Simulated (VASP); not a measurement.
Runs of VASP 6.6.1 on BP. Symmetry: F-43m, No. 216, cubic system. Conventional cell: a = 4.537 Å, b = 4.537 Å, c = 4.537 Å, α = 90.00°, β = 90.00°, γ = 90.00°. Within 2.6 Å of B (site symmetry -43m) lie 4 P at 1.96 Å. Within 2.6 Å of P (site symmetry -43m) lie 4 B at 1.96 Å. 

| level | k mesh | cutoff (eV) | grid for exact exchange (PRECFOCK) | share of exact exchange | screening parameter | gap on the mesh (eV) | pressure (GPa) |
| --- | --- | --- | --- | --- | --- | --- | --- |
| PBE | 4 × 4 × 4 | 500 | - | - | - | 1.31 | 2.2 |
| r2SCAN | 6 × 6 × 6 | 550 | - | - | - | 1.54 | -0.4 |
| r2SCAN | 4 × 4 × 4 | 550 | - | - | - | 1.52 | 0.6 |
| HSE06 | 6 × 6 × 6 | 420 | Normal | 0.25 | 0.2079 1/Å | (a) | -1.8 |
| PBEsol | 6 × 6 × 6 | 500 | - | - | - | 1.22 | (b) |
| PBE | 8 × 8 × 8 | 500 | - | - | - | 1.27 | 1.1 |

Alike in all rows: task single point; potentials or basis VASP PAW PBE potentials, release 64 (B, P); no spin polarisation; cell as given; smearing gaussian 0.01 eV.

Problem. Fill in the values left out.

Solution. (a) 2.06; (b) -1.6.

Caveats: some runs use coarse meshes; the PAW data sets were made with another functional, which shifts forces and pressure a little (at least some runs).

A k mesh can miss the band edges.

Wall-clock times with 2 atoms in the input: PBE single point (2 runs), 2.3 to 3.7 s each; PBEsol single point, 4 s; r2SCAN single point (2 runs), 13 to 19 s each; HSE06 single point, 3.7 min. They ran on one MPI rank of Intel Xeon Platinum 8488C (Sapphire Rapids). The times give a sense of scale, and aren't a controlled comparison. The hosts were shared with other jobs.
